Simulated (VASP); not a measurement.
Input of a VASP 6.6.1 run:

The input INCAR:

```
ALGO = Normal
EDIFF = 1E-6
ENCUT = 700
GGA = PE
GGA_COMPAT = False
ISIF = 2
ISMEAR = 0
LASPH = True
LCHARG = False
LREAL = False
LWAVE = False
NBANDS = 40
NELM = 120
PREC = Accurate
SIGMA = 0.15
```

The input KPOINTS:

```
k-points
0
Gamma
  3 3 3
```

POSCAR

```
W2AuN3
1.0
    1.8876392664     -6.5985239901      0.0000000000
    1.8876392664      6.5985239901      0.0000000000
    0.0000000000      0.0000000000      3.1826651224
W Au N
2 1 3
Direct
    0.6470021049      0.3529978951      0.0000000000
    0.3529978951      0.6470021049      0.0000000000
    0.0000000000      0.0000000000      0.5000000000
    0.8175114397      0.1824885603      0.0000000000
    0.5000000000      0.5000000000      0.0000000000
    0.1824885603      0.8175114397      0.0000000000
```

Potentials or basis: VASP PAW PBE potentials, release 64 (W_sv, Au_sv_GW, N).

Run with:

```sh
$ cat potpaw_PBE.64/W_sv/POTCAR potpaw_PBE.64/Au_sv_GW/POTCAR potpaw_PBE.64/N/POTCAR > POTCAR
$ mpirun -np 1 vasp_std > vasp.out
```

Task: Estimate the largest force.

Result: 0.036 eV/Å.

Task: Estimate the pressure.

Result: 0.6 GPa.

Task: Predict the band gap on the k mesh.

Result: Zero (bands 31 and 32 overlap by 0.01 eV).

Forces on the atoms (eV/Å):
```
W    0.000 -0.036  0.000
W    0.000  0.036  0.000
Au   0.000  0.000  0.000
N    0.000  0.011  0.000
N    0.000  0.000  0.000
N    0.000 -0.011  0.000
```

Caveat: the k points lie up to 0.66 Å⁻¹ apart; spin-orbit coupling is left out, which moves the levels of the heavy elements.

Time and hardware: the PBE single point behind this (6 atoms in its input) took 3.5 min of wall time on one MPI rank of AMD EPYC 7571. The host was shared with other jobs.
